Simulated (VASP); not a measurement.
# NaHF2 (R-3m) in VASP: further runs

Runs on NaHF2. Level: PBEsol+D3(BJ). Tasks: single point.

All numbers are computed with VASP 6.6.1; they aren't measurements. Logs are shortened: lines on timing, memory, paths and dates and some standing lists are left out, and cuts for length are marked.

## 1. The cell of the first run

The structure is trigonal, space group R-3m (No. 166). Conventional cell: a = 3.508 Å, b = 3.508 Å, c = 13.707 Å, α = 90.00°, β = 90.00°, γ = 120.00°. Na (site symmetry -3m) has 6 F at 2.33 Å and 6 H at 3.05 Å within 3.1 Å. Within 1.5 Å of H (site symmetry -3m) lie 2 F at 1.14 Å. F (site symmetry 3m) has 1 H at 1.14 Å within 1.5 Å.

## 2. Single point, PBEsol+D3(BJ)

The input, INCAR:

```
PREC     = Accurate       # precision mode
ENCUT    = 520            # plane-wave cutoff, eV
EDIFF    = 1E-6           # SCF threshold, eV
ISMEAR   = 0              # smearing method
SIGMA    = 0.05           # smearing width, eV
LREAL    = False          # projectors in reciprocal space
LASPH    = True           # aspherical terms in the spheres
NELM     = 80             # most SCF steps
ALGO     = Normal         # electronic algorithm
ISIF     = 2              # what is computed and relaxed
LWAVE    = False          # write WAVECAR
LCHARG   = False          # write CHGCAR
GGA      = PS             # functional
IVDW     = 12             # dispersion correction
NBANDS   = 19             # bands
```

The input, KPOINTS:

```
Automatic mesh
0
Gamma
  9 9 9
```

The input, POSCAR:

```
NaHF2
1.0
    1.7538500000      1.0125857696      4.5691544269
   -1.7538500000      1.0125857696      4.5691544269
    0.0000000000     -2.0251715392      4.5691544269
Na H F
1 1 2
Direct
    0.0000000000      0.0000000000      0.0000000000
    0.5000000000      0.5000000000      0.5000000000
    0.4168825606      0.4168825606      0.4168825606
    0.5831174394      0.5831174394      0.5831174394
```

Potentials or basis: VASP PAW PBE potentials, release 64 (Na_pv, H, F).

Command:

```sh
> cat potpaw_PBE.64/Na_pv/POTCAR potpaw_PBE.64/H/POTCAR potpaw_PBE.64/F/POTCAR > POTCAR
> mpirun -np 1 vasp_std > vasp.out
```

OUTCAR:

```text
PREC = Accurate
   ENCUT = 520
   EDIFF = 1E-6
   ISMEAR = 0
   LREAL = False
   LASPH = True
   NELM = 80
   ISIF = 2
   GGA = PS
   IVDW = 12
 IVDW          = 12

 ion  position               nearest neighbor table
   1  0.000  0.000  0.000-   4 2.33   3 2.33   4 2.33   4 2.33   3 2.33   3 2.33
   2  0.500  0.500  0.500-   3 1.14   4 1.14
   3  0.417  0.417  0.417-   2 1.14   1 2.33   1 2.33   1 2.33
   4  0.583  0.583  0.583-   2 1.14   1 2.33   1 2.33   1 2.33

  LATTYP: Found a trigonal (rhomboedric) cell.
 ALAT       =     4.9978487312
 COS(alpha) =     0.7537089245

  Lattice vectors:

 A1 = (   1.7538500000,   1.0125857696,   4.5691544269)
 A2 = (  -1.7538500000,   1.0125857696,   4.5691544269)
 A3 = (   0.0000000000,  -2.0251715392,   4.5691544269)

Analysis of symmetry for initial positions (statically):
=====================================================================
 Subroutine PRICEL returns:
 Original cell was already a primitive cell.

 Routine SETGRP: Setting up the symmetry group for a
 trigonal (rhombohedral) supercell.

 Subroutine GETGRP returns: Found 12 space group operations
 (whereof 12 operations were pure point group operations)
 out of a pool of 12 trial point group operations.

The static configuration has the point symmetry D_3d.

Analysis of symmetry for dynamics (positions and initial velocities):
=====================================================================
 Subroutine PRICEL returns:
 Original cell was already a primitive cell.

 Routine SETGRP: Setting up the symmetry group for a
 trigonal (rhombohedral) supercell.

 Subroutine GETGRP returns: Found 12 space group operations
 (whereof 12 operations were pure point group operations)
 out of a pool of 12 trial point group operations.

The dynamic configuration has the point symmetry D_3d.

 Subroutine INISYM returns: Found 12 space group operations
 (whereof 12 operations are pure point group operations),
 and found     1 'primitive' translations

----------------------------------------------------------------------------------------

                                     Primitive cell

  volume of cell :      48.6868

  direct lattice vectors                    reciprocal lattice vectors
     1.753850000  1.012585770  4.569154427     0.285087094  0.164595111  0.072952959
    -1.753850000  1.012585770  4.569154427    -0.285087094  0.164595111  0.072952959
     0.000000000 -2.025171539  4.569154427     0.000000000 -0.329190221  0.072952959

[... 82 lines left out ...]
   LNONCOLLINEAR =      F non collinear calculations
   LSORBIT =      F    spin-orbit coupling
   LASPH  =      T    aspherical Exc in radial PAW
   ENCUT  =  520.0 eV  38.22 Ry    6.18 a.u.   9.29  9.29  9.29*2*pi/ulx,y,z
   NELM   =     80;   NELMIN=  2; NELMDL= -5     # of ELM steps
   EDIFF  = 0.1E-05   stopping-criterion for ELM
   LREAL  =      F    real-space projection
[... 7 lines left out ...]
   TEBEG  =    0.0;   TEEND  =   0.0 temperature during run
   PSTRESS=    0.0 pullay stress
   NELECT =      22.0000    total number of electrons
   NUPDOWN=      -1.0000    fix difference up-down
   EMIN   =  10.00;   EMAX   =-10.00  energy-range for DOS
   EFERMI =   0.00;   METHOD = LEGACY
   ISMEAR =     0;   SIGMA  =   0.05  broadening in eV -4-tet -1-fermi 0-gaus
   EFERMI_NEDOS =   21; number of points for ismear=-14 and -15
   IALGO  =     38    algorithm
   IMIX   =      4    mixing-type and parameters
     AMIX     =   0.40;   BMIX     =  1.00
     AMIX_MAG =   1.60;   BMIX_MAG =  1.00
  volume/ion in A,a.u.               =      12.17        82.14
  Fermi-wavevector in a.u.,A,eV,Ry     =   1.256257  2.373982 21.472476  1.578182
  Thomas-Fermi vector in A             =   2.389974
   LORBIT       =      0    0 simple, 1 ext, 2 COOP (PROOUT), +10 PAW based schemes
   GGA     = PS    functional components
   LHFCALC =     F    Hartree Fock is set to
   AEXX    =    0.0000 exact exchange contribution
   IVDW    =    12    specifies the selected vdW correction
   LEPSILON=     F    determine dielectric tensor
   LRPA    =     F    only Hartree local field effects (RPA)
 non-spin polarized calculation
 Gauss-broadening in eV      SIGMA  =   0.05
  energy-cutoff  :      520.00
  volume of cell :       48.69
 maximum number of plane-waves:      1331
 NGX is ok and might be reduce to    40

 number of electron      22.0000000 magnetization

 Free energy of the ion-electron system (eV)
  ---------------------------------------------------
  ext. energy  EPLUGINS =         0.00000000
  ---------------------------------------------------
  free energy    TOTEN  =       -17.70152426 eV

  energy without entropy =      -17.70152426  energy(sigma->0) =      -17.70152426

 E-fermi :  -3.7893     XC(G=0):  -8.0973

 val. band max:       -4.0127131884   @ k =   0.4444   0.4444   0.4444
 cond. band min:       2.8275401839   @ k =   0.0000   0.0000   0.0000
 fundamental gap:      6.8402533723
 Fermi energy:        -3.7893397237

 k-point     1 :       0.0000    0.0000    0.0000
  band No.  band energies     occupation
      1     -24.3919      2.00000
      2     -23.2875      2.00000
      3     -22.3381      2.00000
      4     -22.3381      2.00000
      5     -22.1409      2.00000
      6      -8.9242      2.00000
[... 505 lines left out ...]
      6      -8.4691      2.00000
[... 11 lines left out ...]
     18      15.7559      0.00000
     19      16.0987      0.00000

 [... further k-points ...]

------------------------ aborting loop because EDIFF is reached ----------------------------------------

 Edisp (eV)   -0.27295

 E8    (eV) :    -0.1629

  FORCE on cell =-STRESS in cart. coord.  units (eV):
  Direction    XX          YY          ZZ          XY          YZ          ZX
  --------------------------------------------------------------------------------------
  -------------------------------------------------------------------------------------
  Total      -0.50828    -0.50828    -0.05116    -0.00000    -0.00000     0.00000
  in kB     -16.72626   -16.72626    -1.68342    -0.00000    -0.00000     0.00000
  external pressure =      -11.71 kB  Pullay stress =        0.00 kB

 VOLUME and BASIS-vectors are now :
 -----------------------------------------------------------------------------
  energy-cutoff  :      520.00
  volume of cell :       48.69
      direct lattice vectors                 reciprocal lattice vectors
     1.753850000  1.012585770  4.569154427     0.285087094  0.164595111  0.072952959
    -1.753850000  1.012585770  4.569154427    -0.285087094  0.164595111  0.072952959
     0.000000000 -2.025171539  4.569154427     0.000000000 -0.329190221  0.072952959

 POSITION                                       TOTAL-FORCE (eV/Angst)
 -----------------------------------------------------------------------------------
      0.00000      0.00000      0.00000         0.000000      0.000000      0.000000
      0.00000      0.00000      6.85373        -0.000000      0.000000      0.000000
      0.00000      0.00000      5.71440        -0.000000      0.000000     -0.166458
      0.00000      0.00000      7.99306        -0.000000     -0.000000      0.166458
 -----------------------------------------------------------------------------------
    total drift:                               -0.000000     -0.000000     -0.000000

  FREE ENERGIE OF THE ION-ELECTRON SYSTEM (eV)
  ---------------------------------------------------
  free  energy   TOTEN  =       -17.9744751310 eV

  energy  without entropy=      -17.9744751310  energy(sigma->0) =      -17.97447513
```

stdout:

```text
POSCAR found type information on POSCAR NaH F
 POSCAR found :  3 types and       4 ions
 scaLAPACK will be used
 -----------------------------------------------------------------------------
|                                                                             |
|                                                                             |
|     You enforced a specific xc type in the INCAR file but a different       |
|     I HOPE YOU KNOW WHAT YOU ARE DOING!                                     |
|                                                                             |
 -----------------------------------------------------------------------------

 LDA part: xc-table for (Slater+PW92), standard interpolation
 POSCAR, INCAR and KPOINTS ok, starting setup
 FFT: planning ... GRIDC
 FFT: planning ... GRID_SOFT
 FFT: planning ... GRID
 WAVECAR not read
 entering main loop
```

Run time: 2.1 min. Hardware: 1 thread of Intel Xeon 8481C, shared host; peak memory 0.27 GiB.

What came out:

* Free energy: -17.9745 eV
* Pressure: -1.2 GPa
* Largest force: 0.166 eV/Å
* Band gap on the k mesh: 6.84 eV (least direct gap 6.99 eV)
* Dispersion energy per atom: -0.068 eV

Forces in eV/Å, atoms in the order of the input:
```
Na   0.000  0.000  0.000
H    0.000  0.000  0.000
F    0.000  0.000 -0.166
F    0.000  0.000  0.166
```

Caveat: the PAW data sets were made with another functional, which shifts forces and pressure a little. A hybrid or GW would open this gap; PBEsol tends to underestimate it.

## 3. Single point, PBEsol+D3(BJ)

This run uses another cell than the first one, of 11.82 Å³/atom.

The input, INCAR:

```
ALGO = Normal
EDIFF = 1E-6
ENCUT = 520
GGA = PS
ISIF = 2
ISMEAR = 0
IVDW = 12
LASPH = True
LCHARG = False
LREAL = False
LWAVE = False
NBANDS = 19
NELM = 100
PREC = Accurate
SIGMA = 0.05
```

The input, KPOINTS:

```
k-points
0
Gamma
  9 9 9
```

The input, POSCAR:

```
NaHF2
1.0
    1.7938500000      1.0356797804      4.2401666667
   -1.7938500000      1.0356797804      4.2401666667
    0.0000000000     -2.0713595608      4.2401666667
Na H F
1 1 2
Direct
    0.0000000000      0.0000000000      0.0000000000
    0.5000000000      0.5000000000      0.5000000000
    0.4168825606      0.4168825606      0.4168825606
    0.5831174394      0.5831174394      0.5831174394
```

Potentials or basis: VASP PAW PBE potentials, release 64 (Na_pv, H, F).

Command:

```sh
> cat potpaw_PBE.64/Na_pv/POTCAR potpaw_PBE.64/H/POTCAR potpaw_PBE.64/F/POTCAR > POTCAR
> mpirun -np 1 vasp_std > vasp.out
```

Wall time 35 s (1 thread of Intel Xeon 8481C, shared host); peak memory 0.25 GiB.

It converged, with:

| Item | Value |
| --- | --- |
| Free energy | -17.7043 eV |
| Pressure | 6.3 GPa |
| Largest force | 3.103 eV/Å |
| Band gap on the k mesh | 6.76 eV (least direct gap 6.77 eV) |
| Dispersion energy per atom | -0.070 eV |

Forces on the atoms (eV/Å):
```
Na   0.000  0.000  0.000
H    0.000  0.000  0.000
F    0.000  0.000 -3.103
F    0.000  0.000  3.103
```

Stress tensor (GPa, compression positive):
```
-2.12  0.00  0.00
 0.00 -2.12  0.00
 0.00  0.00 23.29
```

Levels at points of the mesh, in eV from the valence-band top:
```csv
k point,band 8,band 9,band 10,band 11,band 12,band 13,band 14,band 15
"(0.00, 0.00, 0.00)",-0.89,-0.42,-0.42,-0.01,6.76,13.68,15.18,18.11
```

Caveat: the stress differs along the axes, from -2 to 23 GPa; the PAW data sets were made with another functional, which shifts forces and pressure a little.

## 4. Single point, PBEsol+D3(BJ)

This run uses another cell than the first one, of 11.50 Å³/atom.

The input, INCAR:

```
  PREC = Accurate
  ENCUT = 520
  EDIFF = 1E-7
  ISMEAR = 0
  SIGMA = 0.05
  LREAL = F
  LASPH = T
  NELM = 60
  ALGO = Normal
  ISIF = 2
  LWAVE = F
  LCHARG = F
  GGA = PS
  IVDW = 12
  NBANDS = 19
```

The input, KPOINTS:

```
Automatic mesh
0
Gamma
  9 9 9
```

The input, POSCAR:

```
NaHF2
1.0
    1.5939000000      0.9202385941      5.2271000000
   -1.5939000000      0.9202385941      5.2271000000
    0.0000000000     -1.8404771881      5.2271000000
Na H F
1 1 2
Direct
    0.0000000000      0.0000000000      0.0000000000
    0.5000000000      0.5000000000      0.5000000000
    0.4168825606      0.4168825606      0.4168825606
    0.5831174394      0.5831174394      0.5831174394
```

Command:

```sh
> cat potpaw_PBE.64/Na_pv/POTCAR potpaw_PBE.64/H/POTCAR potpaw_PBE.64/F/POTCAR > POTCAR
> mpirun -np 1 vasp_std > vasp.out
```

Run time: 4 min. Hardware: 1 thread of Oxide Virtual Turin-like, shared host; peak memory 0.25 GiB.

Results (log left out):

```yaml
Free_energy: -17.3703 eV
Pressure: -7.1 GPa
Largest_force: 2.404 eV/Å
Band_gap_on_the_k_mesh: 6.24 eV (least direct gap 6.38 eV)
Dispersion_energy_per_atom: -0.072 eV
```

Forces in eV/Å, atoms in the order of the input:
```
Na   0.000  0.000  0.000
H    0.000  0.000  0.000
F    0.000  0.000  2.404
F    0.000  0.000 -2.404
```

Stress tensor (GPa, compression positive):
```
  2.76   0.00   0.00
  0.00   2.76   0.00
  0.00   0.00 -26.90
```

Levels at points of the mesh, in eV from the valence-band top:
| k point | band 7 | band 8 | band 9 | band 10 | band 11 | band 12 | band 13 | band 14 | band 15 | band 16 |
| --- | --- | --- | --- | --- | --- | --- | --- | --- | --- | --- |
| (0.00, 0.00, 0.00) | -0.73 | -0.20 | -0.20 | -0.14 | -0.14 | 6.24 | 12.33 | 12.58 | 14.55 | 20.89 |

Caveat: the stress differs along the axes, from -27 to 3 GPa; the PAW data sets were made with another functional, which shifts forces and pressure a little. As with any semilocal functional, this PBEsol gap is likely too small.

## 5. The runs side by side

| cell | gap on the mesh (eV) | pressure (GPa) | largest force (eV/Å) |
| --- | --- | --- | --- |
| a = 4.998 Å, angles 41.1°, 4 atoms | 6.84 | -1.2 | 0.17 |
| a = 4.719 Å, angles 44.7°, 4 atoms | 6.76 | 6.3 | 3.10 |
| a = 5.542 Å, angles 33.4°, 4 atoms | 6.24 | -7.1 | 2.40 |

Alike in all rows: task single point; level PBEsol+D3(BJ); potentials or basis VASP PAW PBE potentials, release 64 (Na_pv, H, F); no spin polarisation; k mesh 9 × 9 × 9; cutoff (eV) 520; smearing gaussian 0.05 eV.

Caveats: the PAW data sets were made with another functional, which shifts forces and pressure a little; the stress differs along the axes, from -2 to 23 GPa (at least some runs); the stress differs along the axes, from -27 to 3 GPa (at least some runs).

Absolute energies hang on the potentials; compare differences alone.
